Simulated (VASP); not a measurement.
# Si8Ge7Ir (P1) in VASP: single point with PBE

Aim: the single point of Si8Ge7Ir with PBE.

All numbers are computed with VASP 6.6.1; they aren't measurements. Logs are shortened: lines on timing, memory, paths and dates and some standing lists are left out, and cuts for length are marked.

**1. The cell of the first run**

The typed cell holds 16 atoms: a = 7.552 Å, b = 6.016 Å, c = 6.722 Å, α = 103.02°, β = 95.07°, γ = 87.32°.

**2. Single point, PBE**

File INCAR:

```
PREC = Accurate ; ENCUT = 520
EDIFF = 1E-6 ; ISMEAR = 0
SIGMA = 0.1 ; LREAL = Auto
LASPH = T ; NELM = 100
ALGO = Normal ; ISIF = 2
LWAVE = F ; LCHARG = F
GGA = PE ; ISYM = 0
NBANDS = 84
```

File KPOINTS:

```
Automatic mesh
0
Gamma
  2 2 2
  0.5 0.5 0.5
```

File POSCAR:

```
Si8Ge7Ir
1.0
    7.5440490550      0.1406821045     -0.3081845592
    0.1406821045      5.9718491337     -0.7171628845
   -0.3081845592     -0.7171628845      6.6764637792
Si Ge Ir
8 7 1
Direct
   -0.1280080645      0.7302200841      1.0068686319
    0.1286164434      0.4718378269      0.0420309772
    0.5981720307      0.5009531276     -0.0336374758
    0.7722652742      0.4456527280      0.3779382494
   -0.0127862908      0.5630277305      0.6754513104
    0.2570188165      0.3020893208      0.7192563213
    0.2657094214      0.7326163827      0.6832978804
    0.6546068375      0.8068648266      0.7437127873
    0.4231553654      1.0526474691      0.9344776077
    0.1378186316     -0.0144013208      0.4382665482
   -0.0338275952      0.1625908570      0.1405758669
    0.4682928151      0.0622841369      0.3185618805
    0.3946056697      0.6221578182      0.2668964601
    0.7959675850      0.8612528981      0.4037652930
    0.7930025300      0.2372154205      0.7298892211
    0.5066835711      0.4552105430      0.5798966317
```

Potentials or basis: VASP PAW PBE potentials, release 64 (Si, Ge_d, Ir).

The run is started by

```console
> cat potpaw_PBE.64/Si/POTCAR potpaw_PBE.64/Ge_d/POTCAR potpaw_PBE.64/Ir/POTCAR > POTCAR
> mpirun -np 1 vasp_std > vasp.out
```

OUTCAR:

```text
PREC = Accurate
   ENCUT = 520
   EDIFF = 1E-6
   ISMEAR = 0
   LREAL = Auto
   LASPH = T
   NELM = 100
   ISIF = 2
   GGA = PE
   ISYM = 0

 ion  position               nearest neighbor table
   1  0.872  0.730  0.007-   8 2.41   5 2.45   2 2.46   3 2.50  11 2.66  14 2.71
   2  0.129  0.472  0.042-   6 2.44   1 2.46  13 2.48  11 2.51   5 2.76
   3  0.598  0.501  0.966-   1 2.50  15 2.50  16 2.58  13 2.60   8 2.69   9 3.01   4 3.04   6 3.08

   4  0.772  0.446  0.378-   5 2.46  14 2.48  16 2.51  11 2.56  15 2.91   3 3.04   8 3.06
   5  0.987  0.563  0.675-   7 2.37   1 2.45   4 2.46   6 2.55  15 2.61   2 2.76   8 2.87
   6  0.257  0.302  0.719-   2 2.44  16 2.48  10 2.50   9 2.53   5 2.55   7 2.66   3 3.08
   7  0.266  0.733  0.683-   5 2.37  16 2.45   9 2.52  10 2.58   6 2.66  13 2.97   8 2.97
   8  0.655  0.807  0.744-   1 2.41  16 2.43   9 2.49   3 2.69  14 2.70  15 2.86   5 2.87   7 2.97
                             4 3.06
   9  0.423  0.053  0.934-   8 2.49   7 2.52   6 2.53  12 2.56   3 3.01
  10  0.138  0.986  0.438-   6 2.50   7 2.58  11 2.68  14 2.70  12 2.78
  11  0.966  0.163  0.141-   2 2.51   4 2.56   1 2.66  10 2.68
  12  0.468  0.062  0.319-   9 2.56  16 2.62  13 2.67  14 2.77  10 2.78
  13  0.395  0.622  0.267-   2 2.48  16 2.59   3 2.60  12 2.67   7 2.97
  14  0.796  0.861  0.404-   4 2.48   8 2.70  10 2.70   1 2.71  15 2.77  12 2.77
  15  0.793  0.237  0.730-   3 2.50   5 2.61  16 2.71  14 2.77   8 2.86   4 2.91
  16  0.507  0.455  0.580-   8 2.43   7 2.45   6 2.48   4 2.51   3 2.58  13 2.59  12 2.62  15 2.71

IMPORTANT INFORMATION: All symmetrisations will be switched off!
NOSYMM: (Re-)initialisation of all symmetry stuff for point group C_1.

----------------------------------------------------------------------------------------

                                     Primitive cell

  volume of cell :     296.2703

  direct lattice vectors                    reciprocal lattice vectors
     7.544049055  0.140682104 -0.308184559     0.132839877 -0.002424274  0.005871461
     0.140682104  5.971849134 -0.717162884    -0.002424274  0.169684880  0.018115065
    -0.308184559 -0.717162884  6.676463779     0.005871461  0.018115065  0.151996772

  length of vectors
     7.551651827  6.016402258  6.721939372     0.132991669  0.170666315  0.153185014

  position of ions in fractional coordinates (direct lattice)
     0.871991935  0.730220084  0.006868632
     0.128616443  0.471837827  0.042030977
     0.598172031  0.500953128  0.966362524
     0.772265274  0.445652728  0.377938249
     0.987213709  0.563027730  0.675451310
     0.257018817  0.302089321  0.719256321
[... 8 lines left out ...]
     0.793002530  0.237215421  0.729889221
     0.506683571  0.455210543  0.579896632

  ion indices of the primitive-cell ions
   primitive index   ion index
[... 76 lines left out ...]
   TEBEG  =    0.0;   TEEND  =   0.0 temperature during run
   PSTRESS=    0.0 pullay stress
   NELECT =     139.0000    total number of electrons
   NUPDOWN=      -1.0000    fix difference up-down
   EMIN   =  10.00;   EMAX   =-10.00  energy-range for DOS
   EFERMI =   0.00;   METHOD = LEGACY
   ISMEAR =     0;   SIGMA  =   0.10  broadening in eV -4-tet -1-fermi 0-gaus
   EFERMI_NEDOS =   21; number of points for ismear=-14 and -15
   IALGO  =     38    algorithm
   IMIX   =      4    mixing-type and parameters
     AMIX     =   0.40;   BMIX     =  1.00
     AMIX_MAG =   1.60;   BMIX_MAG =  1.00
  volume/ion in A,a.u.               =      18.52       124.96
  Fermi-wavevector in a.u.,A,eV,Ry     =   1.272088  2.403897 22.017044  1.618207
  Thomas-Fermi vector in A             =   2.404985
   LORBIT       =      0    0 simple, 1 ext, 2 COOP (PROOUT), +10 PAW based schemes
   GGA     = PE    functional components
   LHFCALC =     F    Hartree Fock is set to
   AEXX    =    0.0000 exact exchange contribution
   IVDW    =     0    specifies the selected vdW correction
   LEPSILON=     F    determine dielectric tensor
   LRPA    =     F    only Hartree local field effects (RPA)
 non-spin polarized calculation
 Gauss-broadening in eV      SIGMA  =   0.10
  energy-cutoff  :      520.00
  volume of cell :      296.27
 maximum number of plane-waves:      7988
   NGX = 29   NGY = 23   NGZ = 25

 number of electron     139.0000015 magnetization

 Free energy of the ion-electron system (eV)
  ---------------------------------------------------
  ext. energy  EPLUGINS =         0.00000000
  ---------------------------------------------------
  free energy    TOTEN  =       -80.64194342 eV

  energy without entropy =      -80.62916896  energy(sigma->0) =      -80.63555619

 E-fermi :   6.9431     XC(G=0): -10.6342

 val. band max:        6.8503263026   @ k =  -0.2500  -0.2500   0.2500
 cond. band min:       7.0464640212   @ k =  -0.2500  -0.2500   0.2500
 fundamental gap:      0.1961377186
 Fermi energy:         6.9431451563

 k-point     1 :       0.2500    0.2500    0.2500
  band No.  band energies     occupation
      1     -17.8755      2.00000
      2     -17.8612      2.00000
      3     -17.8548      2.00000
      4     -17.8503      2.00000
      5     -17.8404      2.00000
      6     -17.8325      2.00000
[... 325 lines left out ...]
     80       9.6918      0.00000
     81       9.7220      0.00000
 [bands above 81 left out]

------------------------ aborting loop because EDIFF is reached ----------------------------------------

  FORCE on cell =-STRESS in cart. coord.  units (eV):
  Direction    XX          YY          ZZ          XY          YZ          ZX
  --------------------------------------------------------------------------------------
  -------------------------------------------------------------------------------------
  Total        0.0413242      0.0079272     -0.0101564     -0.0468622     -0.0818470     -0.0249569
  in kB        0.2234742      0.0428687     -0.0549238     -0.2534222     -0.4426141     -0.1349625
  external PRESSURE =       0.0704731 kB  Pullay stress =       0.0000000 kB

 VOLUME and BASIS-vectors are now :
 -----------------------------------------------------------------------------
  energy-cutoff  :      520.00
  volume of cell :      296.27
      direct lattice vectors                 reciprocal lattice vectors
     7.544049055  0.140682104 -0.308184559     0.132839877 -0.002424274  0.005871461
     0.140682104  5.971849134 -0.717162884    -0.002424274  0.169684880  0.018115065
    -0.308184559 -0.717162884  6.676463779     0.005871461  0.018115065  0.151996772

 POSITION                                       TOTAL-FORCE (eV/Angst)
 -----------------------------------------------------------------------------------
      6.67896      4.47851     -0.74656         0.000167     -0.006064     -0.000741
      1.02371      2.80570     -0.09740         0.008333     -0.001265     -0.007905
      4.28530      2.38273      5.90827         0.001066     -0.004626     -0.000041
      5.77223      2.49897      1.96569         0.013297      0.007396      0.020488
      7.31863      3.01679      3.80160        -0.006113     -0.006173     -0.015632
      1.75980      1.32437      4.50623        -0.011387      0.009069      0.015135
[... 8 lines left out ...]
      5.79088      1.00473      4.45857         0.004968     -0.001038      0.004641
      3.70777      2.37385      3.38905        -0.014913     -0.010506      0.002028
 -----------------------------------------------------------------------------------
    total drift:                                0.001530      0.001482      0.000193

  FREE ENERGIE OF THE ION-ELECTRON SYSTEM (eV)
  ---------------------------------------------------
  free  energy   TOTEN  =       -80.6419434219 eV

  energy  without entropy=      -80.6291689636  energy(sigma->0) =      -80.63555619
```

OSZICAR:

```text
N       E                     dE             d eps       ncg     rms          rms(c)
DAV:   1     0.187719244948E+04    0.18772E+04   -0.56553E+04   872   0.361E+03
DAV:   2     0.320779424848E+03   -0.15564E+04   -0.14984E+04   672   0.115E+03
DAV:   3    -0.409314768483E+02   -0.36171E+03   -0.34459E+03   712   0.269E+02
DAV:   4    -0.803694706950E+02   -0.39438E+02   -0.38015E+02   816   0.915E+01
DAV:   5    -0.820232688601E+02   -0.16538E+01   -0.16370E+01   792   0.201E+01    0.164E+01
DAV:   6    -0.810808491581E+02    0.94242E+00   -0.72219E+00  1120   0.197E+01    0.665E+00
DAV:   7    -0.807687482551E+02    0.31210E+00   -0.34503E+00   928   0.120E+01    0.518E+00
DAV:   8    -0.806476997892E+02    0.12105E+00   -0.53994E-01   792   0.531E+00    0.122E+00
DAV:   9    -0.806441245368E+02    0.35753E-02   -0.18683E-01   928   0.239E+00    0.575E-01
DAV:  10    -0.806415619957E+02    0.25625E-02   -0.33637E-02   832   0.144E+00    0.289E-01
DAV:  11    -0.806418111678E+02   -0.24917E-03   -0.37360E-03   792   0.700E-01    0.122E-01
DAV:  12    -0.806419289008E+02   -0.11773E-03   -0.57699E-04   848   0.333E-01    0.382E-02
DAV:  13    -0.806419417430E+02   -0.12842E-04   -0.11574E-04   832   0.104E-01    0.125E-02
DAV:  14    -0.806419433560E+02   -0.16130E-05   -0.20955E-05   776   0.471E-02    0.675E-03
DAV:  15    -0.806419434219E+02   -0.65844E-07   -0.28619E-06   568   0.365E-02
   1 F= -.80641943E+02 E0= -.80635556E+02  d E =-.127745E-01
```

Wall time 82 s (1 thread of Intel Xeon 6975P-C (Granite Rapids), shared host); peak memory 0.38 GiB.

Results:

* Free energy: -80.6419 eV
* Pressure: 0.0 GPa
* Largest force: 0.036 eV/Å

Forces on the atoms (eV/Å):
```
Si   0.000 -0.006 -0.001
Si   0.008 -0.001 -0.008
Si   0.001 -0.005  0.000
Si   0.013  0.007  0.020
Si  -0.006 -0.006 -0.016
Si  -0.011  0.009  0.015
Si  -0.021 -0.001 -0.013
Si   0.011  0.016  0.013
Ge  -0.010  0.003  0.004
Ge   0.006  0.019  0.008
Ge   0.006  0.000 -0.009
Ge   0.012 -0.033 -0.007
Ge   0.014  0.000 -0.007
Ge  -0.014  0.008 -0.008
Ge   0.005 -0.001  0.005
Ir  -0.015 -0.011  0.002
```

Caveat: the k points lie up to 0.54 Å⁻¹ apart; spin-orbit coupling is left out, which moves the levels of the heavy elements.
